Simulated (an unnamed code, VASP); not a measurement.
**Two plane-wave programs on Ti2H**

INCAR

```
SYSTEM = Ti2H
PREC = Accurate ; ENCUT = 600
EDIFF = 1E-6 ; ISMEAR = 0
SIGMA = 0.1 ; LREAL = .FALSE.
LASPH = .TRUE. ; NELM = 100
ALGO = Normal ; ISIF = 3
LWAVE = .FALSE. ; LCHARG = .FALSE.
GGA = PE ; IBRION = 2
NSW = 90 ; EDIFFG = -0.04
```

KPOINTS

```
regular mesh
0
G
  6 6 2
  0 0 0
```

POSCAR

```
Ti2H
1.0
    2.7929657716      0.0000000000      0.0000000000
   -1.3964828858      2.4187793101      0.0000000000
    0.0000000000      0.0000000000     10.8634915414
Ti H
4 2
Direct
    0.3333333333      0.6666666667      0.6275000000
    0.6666666667      0.3333333333      0.1275000000
    0.3333333333      0.6666666667      0.8725000000
    0.6666666667      0.3333333333      0.3725000000
    0.3333333333      0.6666666667      0.2500000000
    0.6666666667      0.3333333333      0.7500000000
```

Input for the unnamed code:

```yaml
crystal:
  lattice:
    - [2.7929657716, 0.0, 0.0]
    - [-1.3964828858, 2.4187793101, 0.0]
    - [0.0, 0.0, 10.8634915414]
  atoms:
    - { symbol: Ti, position: [0.3333333333, 0.6666666667, 0.6275] }
    - { symbol: Ti, position: [0.6666666667, 0.3333333333, 0.1275] }
    - { symbol: Ti, position: [0.3333333333, 0.6666666667, 0.8725] }
    - { symbol: Ti, position: [0.6666666667, 0.3333333333, 0.3725] }
    - { symbol: H, position: [0.3333333333, 0.6666666667, 0.25] }
    - { symbol: H, position: [0.6666666667, 0.3333333333, 0.75] }
basis:
  ecutwfc: 420
kpoints:
  mp_grid: { grid: [6, 6, 2] }
hamiltonian:
  xc: pbe
scf:
  occupations: { method: gaussian, width: 0.1 }
  lower_state_search: "off"
output:
  forces: true
  stress: true
  eigenvalues: true
relax:
  adjacent_minimum: "off"
  f_tol: 0.04
  max_steps: 70
  cell: { stress_tol: 0.4 }
```

Alike in both runs: task relaxation of cell and atoms; functional PBE; k mesh 6 × 6 × 2; occupations gaussian, width 0.1 eV; no spin polarisation.

|  | VASP | unnamed code |
| --- | --- | --- |
| version | VASP 6.6.1 | unnamed code |
| potentials or method | VASP PAW PBE potentials, release 64 (Ti_sv, H), cutoff 600 eV | scalar-relativistic, plane waves, PAW |
| valence electrons in the cell | 50 | 50 |

The unnamed code gave:

- gap on the k mesh at the Fermi level, each at its own relaxed structure (eV): none
- relaxed volume (Å³/atom): 12.01
- relaxed cell length with the largest relative difference (Å): 9.642

**Question.** What did VASP give for the same quantities?

**Answer.** gap on the k mesh at the Fermi level, each at its own relaxed structure (eV): none; relaxed volume (Å³/atom): 11.99; relaxed cell length with the largest relative difference (Å): 9.627.

A gap of «none» marks a metal or a gap that the smearing closes.

The k mesh is coarse, so the values compare programs but aren't converged.

Time and hardware:

- unnamed code: 20 s of wall time on 1 thread of an Arm Neoverse V1, started by `dft run input.yaml --threads 1 --pin off --max-ram 2560MiB --backend cpu --events-out ev --progress --plain --runs-dir out`.

Each run was timed once on a shared host, so it is rough. The unnamed code's time covers its whole relaxation, of 9 steps. The unnamed code was a development build. These times show the scale of the cost.
